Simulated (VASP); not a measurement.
Set up this calculation in VASP 6.6.1, as the native input.

* Task: relaxation of the atoms
* Functional: LDA
* Potentials or basis: VASP PAW LDA potentials, release 64 (Mo_sv)
* Cutoff: 520 eV
* k mesh: 16 × 16 × 1
* Occupations: methfessel-paxton, width 0.1 eV
* Spin: no spin polarisation
* Dipole correction: no
* Further INCAR settings: ALGO = Fast; EDIFF = 1e-06; IBRION = 2; EDIFFG = -0.02; NSW = 60

The structure of Mo lies in POSCAR:

```
Mo
1.0
    2.6976691328      0.0000000000      0.0000000000
   -0.8992230443      2.5433868496      0.0000000000
    0.0000000000      0.0000000000     16.4052752468
Mo
3
Direct
    0.0000000000      0.0000000000      0.3657360154
    0.5000000000      0.5000000000      0.5000000000
    0.0000000000      0.0000000000      0.6342639846
```

One way to write it, as run:

INCAR

```
SYSTEM = Mo
PREC = Accurate
ENCUT = 520
EDIFF = 1E-6
ISMEAR = 1
SIGMA = 0.1
LREAL = .False.
LASPH = .True.
NELM = 80
ALGO = Fast
ISIF = 2
LWAVE = .False.
LCHARG = .False.
GGA = CA
IBRION = 2
NSW = 60
EDIFFG = -0.02
```

KPOINTS

```
regular mesh
0
Gamma
  16 16 1
  0 0 0
```

Potentials or basis: VASP PAW LDA potentials, release 64 (Mo_sv).

The run is started by

```console
$ cat potpaw_LDA.64/Mo_sv/POTCAR > POTCAR
$ mpirun -np 1 vasp_std > vasp.out
```

It gave:

```yaml
Energy_gained_by_relaxing: 18.3 meV/atom
Ionic_steps: 4
Band_gap_on_the_k_mesh: zero (bands 21 and 22 overlap by 2.09 eV)
```

Caveat: there is no dipole correction, which matters where the two faces differ.

Run time: 25 min on 1 thread of Oxide Virtual Turin-like Processor (shared host), peak memory 0.25 GiB.
